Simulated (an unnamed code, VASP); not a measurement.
SiC: VASP beside the unnamed code

```
CELL_PARAMETERS angstrom
3.02949 0.00000 0.00000
-1.51474 2.62361 0.00000
0.00000 0.00000 5.10499
ATOMIC_POSITIONS crystal
Si 0.33333 0.66667 0.00460
Si 0.66667 0.33333 0.50460
C 0.33333 0.66667 0.36544
C 0.66667 0.33333 0.86544
```

Alike in both runs: task single point; functional LDA; k mesh 12 × 12 × 6; occupations gaussian, width 0.05 eV; no spin polarisation.

|  | VASP | unnamed code |
| --- | --- | --- |
| version | VASP 6.6.1 | unnamed code |
| potentials or method | VASP PAW LDA potentials, release 64 (Si, C), cutoff 520 eV | scalar-relativistic, plane waves, PAW |
| valence electrons in the cell | 16 | 16 |

|  | VASP | unnamed code | unnamed code less VASP |
| --- | --- | --- | --- |
| gap on the k mesh at the Fermi level (eV) | 1.45 | 1.47 | +0.017 |
| least direct gap on the mesh (eV) | 3.96 | 3.97 | +0.013 |
| pressure (GPa) | 0.4 | 0.0 | -0.39 |
| traceless stress, the component that is largest in VASP (GPa) | -4.25 | -4.24 | +0.009 |
| rms of the force components (eV/Å) | 0.726 | 0.727 | +0.0010 |

LDA's correlation is that of Perdew and Zunger in VASP and of Perdew and Wang (1992) in the unnamed code. Atom by atom the forces differ by 0.001 eV/Å (rms over components).

Cost of the runs:

- unnamed code: 9.2 s of wall time on 1 thread of an Arm Neoverse N1, started by `dft run input.yaml --threads 1 --pin off --max-ram 2048MiB --backend cpu --events-out ev --progress --plain --runs-dir out`.

Each run was timed once on a host shared with other jobs, which can slow it. A time includes anything else that the run computed. The unnamed code was a development build. These times show the scale of the cost.
